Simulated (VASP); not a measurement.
Input of a VASP 6.6.1 run:

File INCAR:

```
SYSTEM = InP
PREC = Accurate
ENCUT = 400
EDIFF = 1E-6
ISMEAR = 0
SIGMA = 0.02
LREAL = .False.
LASPH = .True.
NELM = 120
ALGO = Normal
ISIF = 2
LWAVE = .False.
LCHARG = .False.
LDIPOL = .True.
IDIPOL = 3
DIPOL = 0.5 0.5 0.500
GGA = CA
NBANDS = 16
GGA_COMPAT = .False.
NELMDL = -8
```

Contents of KPOINTS:

```
Automatic mesh
0
Gamma
  9 9 1
  0 0 0
```

File POSCAR:

```
InP
1.0
    4.2780000000      0.0000000000      0.0000000000
   -2.1390000000      3.7048566774      0.0000000000
    0.0000000000      0.0000000000     28.0000000000
In P
1 1
Direct
    0.3333333333      0.6666666667      0.5000000000
    0.6666666667      0.3333333333      0.5000000000
```

Potentials or basis: VASP PAW LDA potentials, release 64 (In_d, P).

The run is started by

```bash
$ cat potpaw_LDA.64/In_d/POTCAR potpaw_LDA.64/P/POTCAR > POTCAR
$ mpirun -np 1 vasp_std > vasp.out
```

(1) Estimate the band gap on the k mesh.

## Answers

(1) 0.07 eV, indirect (least direct gap 0.75 eV).

Caveat: spin-orbit coupling is left out, which moves the levels of the heavy elements.

Time and hardware: the LDA single point behind this (2 atoms in its input) took 79 s on one MPI rank of AMD EPYC 7R43 (Zen 3). The host was shared with other jobs, which can slow a run.
